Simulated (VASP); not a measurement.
# BaAs7 (Fm-3m) in VASP: single point with PBE

Aim: the single point of BaAs7 with PBE.

All numbers are computed with VASP 6.6.1; they aren't measurements. Logs are shortened: lines on timing, memory, paths and dates and some standing lists are left out, and cuts for length are marked.

**1. The cell of the first run**

Symmetry: Fm-3m, No. 225, cubic system. Conventional cell: a = 8.901 Å, b = 8.901 Å, c = 8.901 Å, α = 90.00°, β = 90.00°, γ = 90.00°. Ba (site symmetry m-3m) has 12 As at 3.15 Å within 4.1 Å. Within 4.1 Å of As (site symmetry m-3m) lie 12 As at 3.15 Å. Within 4.1 Å of As (site symmetry mmm) lie 2 Ba at 3.15 Å and 10 As at 3.15 Å.

**2. Single point, PBE**

Input file POSCAR:

```
BaAs7
1.0
    0.0000000000      4.4506245669      4.4506245669
    4.4506245669      0.0000000000      4.4506245669
    4.4506245669      4.4506245669      0.0000000000
Ba As
1 7
Direct
    0.0000000000      0.0000000000      0.0000000000
    0.5000000000      0.5000000000      0.5000000000
    0.5000000000      0.0000000000      0.0000000000
    0.5000000000      0.0000000000      0.5000000000
    0.0000000000      0.5000000000      0.5000000000
    0.0000000000      0.5000000000      0.0000000000
    0.5000000000      0.5000000000      0.0000000000
    0.0000000000      0.0000000000      0.5000000000
```

Input file INCAR.step1:

```
ALGO = Normal ; EDIFF = 1E-6
ENCUT = 400 ; GGA = PE
GGA_COMPAT = False ; ISIF = 2
ISMEAR = 0 ; LASPH = True
LCHARG = True ; LORBIT = 11
LREAL = False ; LWAVE = False
NBANDS = 32 ; NEDOS = 2001
NELM = 120 ; PREC = Accurate
SIGMA = 0.1
```

Input file KPOINTS.step1:

```
k-points
0
Gamma
  8 8 8
```

Input file INCAR.step2:

```
ALGO = Normal ; EDIFF = 1E-6
ENCUT = 400 ; GGA = PE
GGA_COMPAT = False ; ICHARG = 11
ISIF = 2 ; ISMEAR = -5
LASPH = True ; LCHARG = False
LORBIT = 11 ; LREAL = False
LWAVE = False ; NEDOS = 2001
NELM = 120 ; PREC = Accurate
SIGMA = 0.1
```

Input file KPOINTS.step2:

```
k-points
0
Gamma
  12 12 12
```

Potentials or basis: VASP PAW PBE potentials, release 64 (Ba_sv, As).

The run is started by

```sh
cat potpaw_PBE.64/Ba_sv/POTCAR potpaw_PBE.64/As/POTCAR > POTCAR
cp INCAR.step1 INCAR
cp KPOINTS.step1 KPOINTS
mpirun -np 1 vasp_std > vasp.out
cp INCAR.step2 INCAR
cp KPOINTS.step2 KPOINTS
mpirun -np 1 vasp_std > vasp.out
```

OUTCAR:

```text
EDIFF = 1E-6
   ENCUT = 400
   GGA = PE
   ICHARG = 11
   ISIF = 2
   ISMEAR = -5
   LASPH = True
   LORBIT = 11
   LREAL = False
   NELM = 120
   PREC = Accurate

 ion  position               nearest neighbor table
   1  0.000  0.000  0.000-   3 3.15   6 3.15   8 3.15   4 3.15   5 3.15   8 3.15   5 3.15   6 3.15
                             7 3.15   3 3.15   4 3.15   7 3.15
   2  0.500  0.500  0.500-
   3  0.500  0.000  0.000-   1 3.15   1 3.15
   4  0.500  0.000  0.500-   1 3.15   1 3.15
   5  0.000  0.500  0.500-   1 3.15   1 3.15
   6  0.000  0.500  0.000-   1 3.15   1 3.15
   7  0.500  0.500  0.000-   1 3.15   1 3.15
   8  0.000  0.000  0.500-   1 3.15   1 3.15

  LATTYP: Found a face centered cubic cell.
 ALAT       =     8.9012491338

  Lattice vectors:

 A1 = (   0.0000000000,   4.4506245669,   4.4506245669)
 A2 = (   4.4506245669,   0.0000000000,   4.4506245669)
 A3 = (   4.4506245669,   4.4506245669,   0.0000000000)

Analysis of symmetry for initial positions (statically):
=====================================================================
 Subroutine PRICEL returns:
 Original cell was already a primitive cell.

 Routine SETGRP: Setting up the symmetry group for a
 face centered cubic supercell.

 Subroutine GETGRP returns: Found 48 space group operations
 (whereof 48 operations were pure point group operations)
 out of a pool of 48 trial point group operations.

The static configuration has the point symmetry O_h .

Analysis of symmetry for dynamics (positions and initial velocities):
=====================================================================
 Subroutine PRICEL returns:
 Original cell was already a primitive cell.

 Routine SETGRP: Setting up the symmetry group for a
 face centered cubic supercell.

 Subroutine GETGRP returns: Found 48 space group operations
 (whereof 48 operations were pure point group operations)
 out of a pool of 48 trial point group operations.

The dynamic configuration has the point symmetry O_h .

 Subroutine INISYM returns: Found 48 space group operations
 (whereof 48 operations are pure point group operations),
 and found     1 'primitive' translations

----------------------------------------------------------------------------------------

                                     Primitive cell

  volume of cell :     176.3165

  direct lattice vectors                    reciprocal lattice vectors
     0.000000000  4.450624567  4.450624567    -0.112343783  0.112343783  0.112343783
     4.450624567  0.000000000  4.450624567     0.112343783 -0.112343783  0.112343783
     4.450624567  4.450624567  0.000000000     0.112343783  0.112343783 -0.112343783

  length of vectors
     6.294133624  6.294133624  6.294133624     0.194585140  0.194585140  0.194585140

  position of ions in fractional coordinates (direct lattice)
     0.000000000  0.000000000  0.000000000
     0.500000000  0.500000000  0.500000000
     0.500000000  0.000000000  0.000000000
     0.500000000  0.000000000  0.500000000
     0.000000000  0.500000000  0.500000000
     0.000000000  0.500000000  0.000000000
     0.500000000  0.500000000  0.000000000
     0.000000000  0.000000000  0.500000000

  ion indices of the primitive-cell ions
   primitive index   ion index
                 1           1
                 2           2
                 3           3
                 4           4
                 5           5
                 6           6
                 7           7
                 8           8

----------------------------------------------------------------------------------------

 KPOINTS: k-points

Automatic generation of k-mesh.
 Grid dimensions read from file:
 generate k-points for:   12   12   12

 Generating k-lattice:

  Cartesian coordinates                     Fractional coordinates (reciprocal lattice)
    -0.009361982  0.009361982  0.009361982     0.083333333  0.000000000  0.000000000
     0.009361982 -0.009361982  0.009361982     0.000000000  0.083333333  0.000000000
     0.009361982  0.009361982 -0.009361982     0.000000000  0.000000000  0.083333333

  Length of vectors
     0.016215428  0.016215428  0.016215428

  Shift w.r.t. Gamma in fractional coordinates (k-lattice)
     0.000000000  0.000000000  0.000000000

 TETIRR: Found    247 inequivalent tetrahedra from    10368

 Subroutine IBZKPT returns following result:
 ===========================================

 Found     72 irreducible k-points:

 Following reciprocal coordinates:
            Coordinates               Weight
  0.000000  0.000000  0.000000      1.000000
  0.083333  0.000000  0.000000      8.000000
  0.166667  0.000000  0.000000      8.000000
  0.250000  0.000000  0.000000      8.000000
  0.333333  0.000000  0.000000      8.000000
  0.416667  0.000000  0.000000      8.000000
[... 16 lines left out ...]
  0.500000  0.166667  0.000000     24.000000
 -0.416667  0.166667  0.000000     24.000000
 [... further k-points ...]
   k-points           NKPTS =     72   k-points in BZ     NKDIM =     72   number of bands    NBANDS=     27
   number of dos      NEDOS =   2001   number of ions     NIONS =      8
   total plane-waves  NPLWV =  74088
   dimension x,y,z NGX =    42 NGY =   42 NGZ =   42
   dimension x,y,z NGXF=    84 NGYF=   84 NGZF=   84
   ions per type =               1   7
   NGX,Y,Z   is equivalent  to a cutoff of  11.09, 11.09, 11.09 a.u.
   NGXF,Y,Z  is equivalent  to a cutoff of  22.19, 22.19, 22.19 a.u.
 SYSTEM =  unknown system
   PREC   = accura    normal or accurate (medium, high low for compatibility)
   ISTART =      0    job   : 0-new  1-cont  2-samecut
   ICHARG =     11    charge: 1-file 2-atom 10-const
   ISPIN  =      1    spin polarized calculation?
   LNONCOLLINEAR =      F non collinear calculations
   LSORBIT =      F    spin-orbit coupling
   LASPH  =      T    aspherical Exc in radial PAW
   ENCUT  =  400.0 eV  29.40 Ry    5.42 a.u.  10.26 10.26 10.26*2*pi/ulx,y,z
   NELM   =    120;   NELMIN=  2; NELMDL=  0     # of ELM steps
   EDIFF  = 0.1E-05   stopping-criterion for ELM
   LREAL  =      F    real-space projection
   EDIFFG = 0.1E-04   stopping-criterion for IOM
   NSW    =      0    number of steps for IOM
   IBRION =     -1    ionic relax: 0-MD 1-quasi-New 2-CG
   NFREE  =      0    steps in history (QN), initial steepest desc. (CG)
   ISIF   =      2    stress and relaxation
   ISYM   =      2    0-nonsym 1-usesym 2-fastsym
   POTIM  = 0.5000    time-step for ionic-motion
   TEBEG  =    0.0;   TEEND  =   0.0 temperature during run
   PSTRESS=    0.0 pullay stress
   NELECT =      45.0000    total number of electrons
   NUPDOWN=      -1.0000    fix difference up-down
   EMIN   =  10.00;   EMAX   =-10.00  energy-range for DOS
   EFERMI =   0.00;   METHOD = LEGACY
   ISMEAR =    -5;   SIGMA  =   0.10  broadening in eV -4-tet -1-fermi 0-gaus
   EFERMI_NEDOS =   21; number of points for ismear=-14 and -15
   IALGO  =     38    algorithm
   IMIX   =      4    mixing-type and parameters
     AMIX     =   0.40;   BMIX     =  1.00
     AMIX_MAG =   1.60;   BMIX_MAG =  1.00
  volume/ion in A,a.u.               =      22.04       148.73
  Fermi-wavevector in a.u.,A,eV,Ry     =   1.038440  1.962367 14.671944  1.078357
  Thomas-Fermi vector in A             =   2.172924
   LORBIT       =     11    0 simple, 1 ext, 2 COOP (PROOUT), +10 PAW based schemes
   GGA     = PE    functional components
   LHFCALC =     F    Hartree Fock is set to
   AEXX    =    0.0000 exact exchange contribution
   IVDW    =     0    specifies the selected vdW correction
   LEPSILON=     F    determine dielectric tensor
   LRPA    =     F    only Hartree local field effects (RPA)
 non-spin polarized calculation
 Fermi weights with tetrahedron method with Bloechl corrections
  energy-cutoff  :      400.00
  volume of cell :      176.32
 maximum number of plane-waves:      3250
 NGX is ok and might be reduce to    42

 number of electron      44.9999988 magnetization

 Free energy of the ion-electron system (eV)
  ---------------------------------------------------
  ext. energy  EPLUGINS =         0.00000000
  ---------------------------------------------------
  free energy    TOTEN  =       -32.50094570 eV

  energy without entropy =      -32.50094570  energy(sigma->0) =      -32.50094570

 E-fermi :   5.0860     XC(G=0): -10.3177

 val. band max:        5.1540390940   @ k =  -0.2500   0.3333   0.0833
 cond. band min:       4.9818180116   @ k =   0.5000   0.5000   0.0000
 fundamental gap:     -0.1722210825
 Fermi energy:         5.0860142677

 k-point     1 :       0.0000    0.0000    0.0000
  band No.  band energies     occupation
      1     -21.5075      2.00000
      2      -8.3719      2.00000
      3      -7.3023      2.00000
      4      -7.3023      2.00000
      5      -7.3023      2.00000
      6      -5.3324      2.00000
[... 19 lines left out ...]
     26       8.3377      0.00000
     27       8.3496      0.00000

 k-point     2 :       0.0833    0.0000    0.0000
  band No.  band energies     occupation
      1     -21.5073      2.00000
      2      -8.3791      2.00000
      3      -7.3148      2.00000
      4      -7.3148      2.00000
      5      -7.2868      2.00000
      6      -5.3595      2.00000
[... 652 lines left out ...]
 k-point    24 :      -0.4167    0.1667    0.0000
  band No.  band energies     occupation
      1     -21.5048      2.00000
      2      -8.3776      2.00000
      3      -7.7658      2.00000
      4      -7.5049      2.00000
      5      -6.5948      2.00000
      6      -6.1451      2.00000
[... 19 lines left out ...]
     26       6.0826      0.00000
     27       6.2060      0.00000

 [... further k-points ...]

------------------------ aborting loop because EDIFF is reached ----------------------------------------

  FORCE on cell =-STRESS in cart. coord.  units (eV):
  Direction    XX          YY          ZZ          XY          YZ          ZX
  --------------------------------------------------------------------------------------
  -------------------------------------------------------------------------------------
  Total        0.7003325      0.7003325      0.7003325     -0.0000000      0.0000000     -0.0000000
  in kB        6.3638804      6.3638804      6.3638804     -0.0000000      0.0000000     -0.0000000
  external PRESSURE =       6.3638804 kB  Pullay stress =       0.0000000 kB

 VOLUME and BASIS-vectors are now :
 -----------------------------------------------------------------------------
  energy-cutoff  :      400.00
  volume of cell :      176.32
      direct lattice vectors                 reciprocal lattice vectors
     0.000000000  4.450624567  4.450624567    -0.112343783  0.112343783  0.112343783
     4.450624567  0.000000000  4.450624567     0.112343783 -0.112343783  0.112343783
     4.450624567  4.450624567  0.000000000     0.112343783  0.112343783 -0.112343783

 POSITION                                       TOTAL-FORCE (eV/Angst)
 -----------------------------------------------------------------------------------
      0.00000      0.00000      0.00000         0.000000     -0.000000      0.000000
      4.45062      4.45062      4.45062        -0.000000      0.000000     -0.000000
      0.00000      2.22531      2.22531        -0.000000     -0.000000      0.000000
      2.22531      4.45062      2.22531        -0.000000     -0.000000      0.000000
      4.45062      2.22531      2.22531         0.000000      0.000000     -0.000000
      2.22531      0.00000      2.22531         0.000000      0.000000      0.000000
      2.22531      2.22531      4.45062         0.000000     -0.000000      0.000000
      2.22531      2.22531      0.00000         0.000000     -0.000000     -0.000000
 -----------------------------------------------------------------------------------
    total drift:                               -0.000000     -0.000000      0.000000

  FREE ENERGIE OF THE ION-ELECTRON SYSTEM (eV)
  ---------------------------------------------------
  free  energy   TOTEN  =       -32.5009456952 eV

  energy  without entropy=      -32.5009456952  energy(sigma->0) =      -32.50094570

 total charge

# of ion       s       p       d       tot
------------------------------------------
    1        2.029   5.598   0.599   8.226
    2        1.348   1.143   0.035   2.525
    3        1.333   1.243   0.032   2.607
    4        1.333   1.243   0.032   2.607
    5        1.333   1.243   0.032   2.607
    6        1.333   1.243   0.032   2.607
    7        1.333   1.243   0.032   2.607
    8        1.333   1.243   0.032   2.607
--------------------------------------------------
tot         11.372  14.199   0.823  26.394
```

Run time: 4.9 min. Hardware: 1 thread of Intel Xeon (Emerald Rapids), shared host; peak memory 0.38 GiB.

Results:

```
Valence electrons inside the program's atomic spheres : Ba 8.23; As 2.52, 2.61 (each value once)
```

Caveat: spin-orbit coupling is left out, which moves the levels of the heavy elements; an odd number of electrons without spin polarisation forces a metal; a magnetic or distorted state may lie lower.
